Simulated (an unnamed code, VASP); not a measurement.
## Sr3Te in VASP and in the unnamed code

```
Sr Te
1.0
     5.43424    0.00000    0.00000
     0.00000    5.43424    0.00000
     0.00000    0.00000    5.43424
Sr Te
3 1
Cartesian
  0.0000 2.7171 2.7171
  2.7171 0.0000 2.7171
  2.7171 2.7171 0.0000
  0.0000 0.0000 0.0000
```

Alike in both runs: functional PBE; k mesh 4 × 4 × 4; occupations gaussian, width 0.1 eV; no spin polarisation.

The unnamed code relaxed the structure, and its values are those at the end. VASP's run is a single point on that final structure, the one shown.

|  | VASP | unnamed code |
| --- | --- | --- |
| version | VASP 6.6.1 | unnamed code |
| potentials or method | VASP PAW PBE potentials, release 64 (Sr_sv, Te) | scalar-relativistic, plane waves, PAW |
| plane-wave cutoff (eV) | 520 | 420 |
| valence electrons in the cell | 36 | 46 |

```csv
,VASP,unnamed code,unnamed code less VASP
gap on the k mesh at the Fermi level (eV),none,none,-
pressure (GPa),0.3,0.3,-0.04
```

A gap of «none» marks a metal or a gap that the smearing closes. VASP's potentials hold 36 valence electrons a cell and the unnamed code's 46, so a difference there can come from the potentials and not from the codes.

Spin-orbit coupling is off throughout.

How long it took:

|  | VASP | unnamed code |
| --- | --- | --- |
| wall time | not given | 13 s |
| run on | 1 core | 1 thread |
| processor | Intel Xeon 6975P-C | Arm Neoverse V2 |
| launch command | `mpirun -np 1 vasp_std > vasp.out` | `dft run input.yaml --threads 1 --pin off --max-ram 2560MiB --backend cpu --events-out ev --progress --plain --runs-dir out` |

Each time is that of a single run on a shared host, so it is rough. The unnamed code's time covers its whole relaxation, of 4 steps. The unnamed code was a development build.
